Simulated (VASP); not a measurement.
Wanted: the native input for a VASP 6.6.1 run.

```yaml
Task: single point
Functional: LDA
Potentials_or_basis: VASP PAW LDA potentials, release 64 (Al, Na_pv)
Cutoff: 400 eV
k_mesh: 7 × 7 × 1
Occupations: gaussian, width 0.1 eV
Spin: no spin polarisation
Dipole_correction: yes
Further_INCAR_settings: ALGO = Normal; EDIFF = 1e-06; NBANDS = 26; NELMDL = -8
```

The structure of NaAl8 lies in POSCAR:

```
NaAl8
1.0
    3.9836191392      0.0000000000      0.0000000000
    0.0000000000      3.9836191392      0.0000000000
    0.0000000000      0.0000000000     24.9754287088
Al Na
8 1
Direct
    0.0000000000      0.5000000000      0.3403344983
    0.5000000000      0.0000000000      0.3403344983
    0.5000000000      0.5000000000      0.4200852642
    0.0000000000      0.0000000000      0.4200852642
    0.0000000000      0.5000000000      0.5030877092
    0.5000000000      0.0000000000      0.5033062113
    0.5000000000      0.5000000000      0.5836703468
    0.0000000000      0.0000000000      0.5836703468
    0.0000000000      0.5000000000      0.6813487615
```

The input as run:

INCAR

```
SYSTEM = NaAl8
PREC = Accurate
ENCUT = 400
EDIFF = 1E-6
ISMEAR = 0
SIGMA = 0.1
LREAL = .FALSE.
LASPH = .TRUE.
NELM = 120
ALGO = Normal
ISIF = 2
LWAVE = .FALSE.
LCHARG = .FALSE.
LDIPOL = .TRUE.
IDIPOL = 3
DIPOL = 0.5 0.5 0.486
GGA = CA
NBANDS = 26
GGA_COMPAT = .FALSE.
NELMDL = -8
```

KPOINTS

```
Automatic mesh
0
G
  7 7 1
  0 0 0
```

Potentials or basis: VASP PAW LDA potentials, release 64 (Al, Na_pv).

Command:

```console
$ cat potpaw_LDA.64/Al/POTCAR potpaw_LDA.64/Na_pv/POTCAR > POTCAR
$ mpirun -np 1 vasp_std > vasp.out
```

It gave:

The largest force is 0.125 eV/Å and the band gap on the k mesh is zero (an odd number of electrons rules out a gap without spin polarisation).

It took 2.4 min on 1 thread of Intel Xeon 8481C, with other jobs on the host, peak memory 0.29 GiB.
